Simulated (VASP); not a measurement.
# CdTe (Imm2) in VASP: further runs, part 2 of 2

VASP 6.6.1.

**4. Single point, PBEsol (atoms displaced along a vibrational mode)**

Input file INCAR:

```
SYSTEM = CdTe
ALGO = Normal
EDIFF = 1E-6
ENCUT = 500
GGA = PS
GGA_COMPAT = .FALSE.
ISIF = 2
ISMEAR = 0
LASPH = .TRUE.
LCHARG = .TRUE.
LELF = .TRUE.
LREAL = .FALSE.
LVHAR = .TRUE.
LWAVE = .FALSE.
NBANDS = 16
NELM = 120
PREC = Accurate
SIGMA = 0.05
```

Input file KPOINTS:

```
k-points
0
G
  8 8 8
  0 0 0
```

Input file POSCAR:

```
CdTe
1.0
    0.0000000000      3.2448076627      3.2448076627
    3.2448076627      0.0000000000      3.2448076627
    3.2448076627      3.2448076627      0.0000000000
Cd Te
1 1
Direct
   -0.0135601258      0.0135601258     -0.0135601258
    0.7619463008      0.7380536992      0.7619463008
```

Potentials or basis: VASP PAW PBE potentials, release 64 (Cd, Te).

The run is started by

```sh
> cat potpaw_PBE.64/Cd/POTCAR potpaw_PBE.64/Te/POTCAR > POTCAR
> mpirun -np 1 vasp_std > vasp.out
```

OUTCAR:

```text
SYSTEM = CdTe
   EDIFF = 1E-6
   ENCUT = 500
   GGA = PS
   ISIF = 2
   ISMEAR = 0
   LASPH = .TRUE.
   LREAL = .FALSE.
   NELM = 120
   PREC = Accurate

 ion  position               nearest neighbor table
   1  0.986  0.014  0.986-   2 2.72   2 2.72   2 2.91   2 2.91
   2  0.762  0.738  0.762-   1 2.72   1 2.72   1 2.91   1 2.91

  LATTYP: Found a face centered cubic cell.
 ALAT       =     6.4896153254

  Lattice vectors:

 A1 = (   0.0000000000,   3.2448076627,   3.2448076627)
 A2 = (   3.2448076627,   0.0000000000,   3.2448076627)
 A3 = (   3.2448076627,   3.2448076627,   0.0000000000)

Analysis of symmetry for initial positions (statically):
=====================================================================
 Subroutine PRICEL returns:
 Original cell was already a primitive cell.

 Routine SETGRP: Setting up the symmetry group for a
 face centered cubic supercell.

 Subroutine GETGRP returns: Found  4 space group operations
 (whereof  4 operations were pure point group operations)
 out of a pool of 48 trial point group operations.

The static configuration has the point symmetry C_2v.

Analysis of symmetry for dynamics (positions and initial velocities):
=====================================================================
 Subroutine PRICEL returns:
 Original cell was already a primitive cell.

 Routine SETGRP: Setting up the symmetry group for a
 face centered cubic supercell.

 Subroutine GETGRP returns: Found  4 space group operations
 (whereof  4 operations were pure point group operations)
 out of a pool of 48 trial point group operations.

The dynamic configuration has the point symmetry C_2v.

 Subroutine INISYM returns: Found  4 space group operations
 (whereof  4 operations are pure point group operations),
 and found     1 'primitive' translations

----------------------------------------------------------------------------------------

                                     Primitive cell

  volume of cell :      68.3277

  direct lattice vectors                    reciprocal lattice vectors
     0.000000000  3.244807663  3.244807663    -0.154092338  0.154092338  0.154092338
     3.244807663  0.000000000  3.244807663     0.154092338 -0.154092338  0.154092338
     3.244807663  3.244807663  0.000000000     0.154092338  0.154092338 -0.154092338

  length of vectors
     4.588851004  4.588851004  4.588851004     0.266895759  0.266895759  0.266895759

  position of ions in fractional coordinates (direct lattice)
     0.986439874  0.013560126  0.986439874
     0.761946301  0.738053699  0.761946301

  ion indices of the primitive-cell ions
   primitive index   ion index
                 1           1
                 2           2

----------------------------------------------------------------------------------------

 KPOINTS: k-points

Automatic generation of k-mesh.
 Grid dimensions read from file:
 generate k-points for:    8    8    8

 Generating k-lattice:

  Cartesian coordinates                     Fractional coordinates (reciprocal lattice)
    -0.019261542  0.019261542  0.019261542     0.125000000  0.000000000  0.000000000
     0.019261542 -0.019261542  0.019261542     0.000000000  0.125000000  0.000000000
     0.019261542  0.019261542 -0.019261542     0.000000000  0.000000000  0.125000000

  Length of vectors
     0.033361970  0.033361970  0.033361970

  Shift w.r.t. Gamma in fractional coordinates (k-lattice)
     0.000000000  0.000000000  0.000000000

 Subroutine IBZKPT returns following result:
 ===========================================

 Found     95 irreducible k-points:

 Following reciprocal coordinates:
            Coordinates               Weight
  0.000000  0.000000  0.000000      1.000000
  0.125000  0.000000  0.000000      4.000000
  0.000000  0.125000  0.000000      4.000000
  0.250000  0.000000  0.000000      4.000000
  0.000000  0.250000  0.000000      4.000000
  0.375000  0.000000  0.000000      4.000000
[... 16 lines left out ...]
  0.500000  0.375000  0.500000      4.000000
 -0.375000  0.125000  0.000000      8.000000
 [... further k-points ...]
   k-points           NKPTS =     95   k-points in BZ     NKDIM =     95   number of bands    NBANDS=     16
   number of dos      NEDOS =    301   number of ions     NIONS =      2
   total plane-waves  NPLWV =  46656
   dimension x,y,z NGX =    36 NGY =   36 NGZ =   36
   dimension x,y,z NGXF=    72 NGYF=   72 NGZF=   72
   ions per type =               1   1
   NGX,Y,Z   is equivalent  to a cutoff of  13.04, 13.04, 13.04 a.u.
   NGXF,Y,Z  is equivalent  to a cutoff of  26.08, 26.08, 26.08 a.u.
 SYSTEM =  CdTe
   PREC   = accura    normal or accurate (medium, high low for compatibility)
   ISTART =      0    job   : 0-new  1-cont  2-samecut
   ICHARG =      2    charge: 1-file 2-atom 10-const
   ISPIN  =      1    spin polarized calculation?
   LNONCOLLINEAR =      F non collinear calculations
   LSORBIT =      F    spin-orbit coupling
   LASPH  =      T    aspherical Exc in radial PAW
   ENCUT  =  500.0 eV  36.75 Ry    6.06 a.u.   8.37  8.37  8.37*2*pi/ulx,y,z
   NELM   =    120;   NELMIN=  2; NELMDL= -5     # of ELM steps
   EDIFF  = 0.1E-05   stopping-criterion for ELM
   LREAL  =      F    real-space projection
   EDIFFG = 0.1E-04   stopping-criterion for IOM
   NSW    =      0    number of steps for IOM
   IBRION =     -1    ionic relax: 0-MD 1-quasi-New 2-CG
   NFREE  =      0    steps in history (QN), initial steepest desc. (CG)
   ISIF   =      2    stress and relaxation
   ISYM   =      2    0-nonsym 1-usesym 2-fastsym
   POTIM  = 0.5000    time-step for ionic-motion
   TEBEG  =    0.0;   TEEND  =   0.0 temperature during run
   PSTRESS=    0.0 pullay stress
   NELECT =      18.0000    total number of electrons
   NUPDOWN=      -1.0000    fix difference up-down
   EMIN   =  10.00;   EMAX   =-10.00  energy-range for DOS
   EFERMI =   0.00;   METHOD = LEGACY
   ISMEAR =     0;   SIGMA  =   0.05  broadening in eV -4-tet -1-fermi 0-gaus
   EFERMI_NEDOS =   21; number of points for ismear=-14 and -15
   IALGO  =     38    algorithm
   IMIX   =      4    mixing-type and parameters
     AMIX     =   0.40;   BMIX     =  1.00
     AMIX_MAG =   1.60;   BMIX_MAG =  1.00
  volume/ion in A,a.u.               =      34.16       230.55
  Fermi-wavevector in a.u.,A,eV,Ry     =   1.049462  1.983196 14.985055  1.101370
  Thomas-Fermi vector in A             =   2.184426
   LORBIT       =      0    0 simple, 1 ext, 2 COOP (PROOUT), +10 PAW based schemes
   GGA     = PS    functional components
   LHFCALC =     F    Hartree Fock is set to
   AEXX    =    0.0000 exact exchange contribution
   IVDW    =     0    specifies the selected vdW correction
   LEPSILON=     F    determine dielectric tensor
   LRPA    =     F    only Hartree local field effects (RPA)
 non-spin polarized calculation
 Gauss-broadening in eV      SIGMA  =   0.05
  energy-cutoff  :      500.00
  volume of cell :       68.33
 maximum number of plane-waves:      1759
 NGX is ok and might be reduce to    36
   NGX = 17   NGY = 17   NGZ = 17

 number of electron      17.9999997 magnetization

 Free energy of the ion-electron system (eV)
  ---------------------------------------------------
  ext. energy  EPLUGINS =         0.00000000
  ---------------------------------------------------
  free energy    TOTEN  =        -5.42870488 eV

  energy without entropy =       -5.42870488  energy(sigma->0) =       -5.42870488

 E-fermi :   2.5343     XC(G=0):  -8.7632

 val. band max:        2.2756623819   @ k =   0.0000   0.0000   0.0000
 cond. band min:       2.8481295491   @ k =   0.0000   0.0000   0.0000
 fundamental gap:      0.5724671672
 Fermi energy:         2.5343451346

 k-point     1 :       0.0000    0.0000    0.0000
  band No.  band energies     occupation
      1      -9.0481      2.00000
      2      -6.1723      2.00000
      3      -6.0890      2.00000
      4      -6.0252      2.00000
      5      -5.8387      2.00000
      6      -5.8256      2.00000
[... 8 lines left out ...]
     15      11.4441      0.00000
     16      11.5169      0.00000

 k-point     2 :       0.1250    0.0000    0.0000
  band No.  band energies     occupation
      1      -8.9923      2.00000
      2      -6.1612      2.00000
      3      -6.0780      2.00000
      4      -5.9874      2.00000
      5      -5.8394      2.00000
      6      -5.8233      2.00000
[... 8 lines left out ...]
     15      10.7883      0.00000
     16      10.8098      0.00000
[... 387 lines left out ...]
      5      -5.8216      2.00000
      6      -5.4799      2.00000
[... 8 lines left out ...]
     15      11.6883      0.00000
     16      12.5964      0.00000

 k-point    24 :      -0.3750    0.1250    0.0000
  band No.  band energies     occupation
      1      -8.6618      2.00000
      2      -6.0924      2.00000
      3      -6.0306      2.00000
      4      -5.8410      2.00000
      5      -5.8133      2.00000
      6      -5.5034      2.00000
[... 8 lines left out ...]
     15      11.1639      0.00000
     16      12.4209      0.00000

 [... further k-points ...]
[... 5 lines left out ...]
  --------------------------------------------------------------------------------------
  -------------------------------------------------------------------------------------
  Total        0.3078175      0.1172571      0.3078175      0.0000000      0.0000000      0.9846176
  in kB        7.2178352      2.7494955      7.2178352      0.0000000      0.0000000     23.0877333
  external PRESSURE =       5.7283886 kB  Pullay stress =       0.0000000 kB

 VOLUME and BASIS-vectors are now :
 -----------------------------------------------------------------------------
  energy-cutoff  :      500.00
  volume of cell :       68.33
      direct lattice vectors                 reciprocal lattice vectors
     0.000000000  3.244807663  3.244807663    -0.154092338  0.154092338  0.154092338
     3.244807663  0.000000000  3.244807663     0.154092338 -0.154092338  0.154092338
     3.244807663  3.244807663  0.000000000     0.154092338  0.154092338 -0.154092338

 POSITION                                       TOTAL-FORCE (eV/Angst)
 -----------------------------------------------------------------------------------
      3.24481      6.40162      3.24481         0.000000      0.729863      0.000000
      4.86721      4.94474      4.86721        -0.000000     -0.729863     -0.000000
 -----------------------------------------------------------------------------------
    total drift:                               -0.000000      0.000116     -0.000000

  FREE ENERGIE OF THE ION-ELECTRON SYSTEM (eV)
  ---------------------------------------------------
  free  energy   TOTEN  =        -5.4287048813 eV

  energy  without entropy=       -5.4287048813  energy(sigma->0) =       -5.42870488
```

Wall time 41 s (1 thread of Intel Xeon 6975P-C (Granite Rapids), shared host); peak memory 0.27 GiB.

What came out:

* Free energy: -5.4287 eV
* Pressure: 0.6 GPa
* Largest force: 0.730 eV/Å
* Band gap on the k mesh: 0.57 eV

Forces in eV/Å, atoms in the order of the input:
```
Cd   0.000  0.730  0.000
Te   0.000 -0.730  0.000
```

Caveat: the cell differs from its parent crystal (atoms displaced along a vibrational mode); the PAW data sets were made with another functional, which shifts forces and pressure a little; spin-orbit coupling is left out, which moves the levels of the heavy elements.

**5. Summary**

| cell | gap on the mesh (eV) | pressure (GPa) | largest force (eV/Å) |
| --- | --- | --- | --- |
| a = 4.551 Å, angles 60.0°, 2 atoms, atomic positions A | 0.65 | 1.7 | 0.79 |
| a = 4.551 Å, angles 60.0°, 2 atoms, atomic positions B | 0.66 | 1.6 | 0.64 |
| a = 4.589 Å, angles 60.0°, 2 atoms, atomic positions A | 0.57 | 0.6 | 0.73 |

Alike in all rows: task single point; level PBEsol; potentials or basis VASP PAW PBE potentials, release 64 (Cd, Te); no spin polarisation; k mesh 8 × 8 × 8; cutoff (eV) 500; smearing gaussian 0.05 eV.

Caveats: the PAW data sets were made with another functional, which shifts forces and pressure a little; spin-orbit coupling is left out, which moves the levels of the heavy elements.

Total energies depend on the potentials used, so only differences within one code and one set of settings carry meaning.
